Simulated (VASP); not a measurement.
Wanted: the native input for a VASP 6.6.1 run.

* Task: single point
* Functional: PBEsol
* Potentials or basis: VASP PAW PBE potentials, release 64 (Cs_sv, Cl)
* Cutoff: 500 eV
* k mesh: 4 × 4 × 4
* Occupations: gaussian, width 0.01 eV
* Spin: no spin polarisation
* Dipole correction: no
* Further INCAR settings: ALGO = Normal; EDIFF = 1e-06; NBANDS = 15

The structure of CsCl lies in POSCAR:

```
CsCl
1.0
    0.0000000000      3.9056403016      3.9056403016
    3.9056403016      0.0000000000      3.9056403016
    3.9056403016      3.9056403016      0.0000000000
Cs Cl
1 1
Direct
    0.0000000000      0.0000000000      0.0000000000
    0.2500000000      0.2500000000      0.2500000000
```

One way to write it, as run:

INCAR

```
PREC = Accurate
ENCUT = 500
EDIFF = 1E-6
ISMEAR = 0
SIGMA = 0.01
LREAL = F
LASPH = T
NELM = 120
ALGO = Normal
ISIF = 2
LWAVE = F
LCHARG = F
GGA = PS
NBANDS = 15
GGA_COMPAT = F
```

KPOINTS

```
regular mesh
0
Gamma
  4 4 4
```

Potentials or basis: VASP PAW PBE potentials, release 64 (Cs_sv, Cl).

The run is started by

```bash
$ cat potpaw_PBE.64/Cs_sv/POTCAR potpaw_PBE.64/Cl/POTCAR > POTCAR
$ mpirun -np 1 vasp_std > vasp.out
```

Results of the run:

```json
{"Pressure": "-0.5 GPa", "Band gap on the k mesh": "4.40 eV (least direct gap 4.64 eV)"}
```

Caveat: the structure was generated, so it needn't be the stable form of CsCl; the PAW data sets were made with another functional, which shifts forces and pressure a little; spin-orbit coupling is left out, which moves the levels of the heavy elements.

Run time: 30 s on 1 thread of Intel Xeon 8259CL (shared host), peak memory 0.23 GiB.
